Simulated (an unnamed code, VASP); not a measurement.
## C in VASP and in the unnamed code

```
C
1.0
     2.49214    0.00000    0.00000
    -1.24607    2.15826    0.00000
     0.00000    0.00000   12.08690
C
12
Cartesian
  0.0000 0.0000 2.2586
  0.0000 0.0000 8.3020
  0.0000 0.0000 3.7849
  0.0000 0.0000 9.8283
  0.0000 1.4388 6.2945
  1.2461 0.7194 0.2511
  0.0000 1.4388 11.8358
  1.2461 0.7194 5.7924
  0.0000 1.4388 7.7968
  1.2461 0.7194 1.7533
  0.0000 1.4388 10.3336
  1.2461 0.7194 4.2901
```

Alike in both runs: task single point; functional LDA; k mesh 12 × 12 × 2; occupations gaussian, width 0.05 eV; no spin polarisation.

```csv
,VASP,unnamed code
version,VASP 6.6.1,unnamed code
potentials or method,"VASP PAW LDA potentials, release 64 (C), cutoff 520 eV","scalar-relativistic, plane waves, PAW"
valence electrons in the cell,48,48
```

```csv
,VASP,unnamed code,unnamed code less VASP
gap on the k mesh at the Fermi level (eV),4.40,4.42,+0.013
least direct gap on the mesh (eV),5.26,5.26,+0.001
pressure (GPa),10.1,8.3,-1.80
"traceless stress, the component that is largest in VASP (GPa)",14.96,14.89,-0.071
rms of the force components (eV/Å),0.058,0.056,-0.0025
```

LDA's correlation is that of Perdew and Zunger in VASP and of Perdew and Wang (1992) in the unnamed code. Atom by atom the forces differ by 0.003 eV/Å (rms over components).

Cost of the runs:

- unnamed code: 6.8 s of wall time on 2 threads of an Arm Neoverse N1, started by `dft run input.yaml --threads 2 --pin off --max-ram 4096MiB --backend cpu --events-out ev --progress --plain --runs-dir out`.

Each time is that of a single run on a shared host, so it is rough. A run may also have computed things that aren't shown. The unnamed code was a development build.
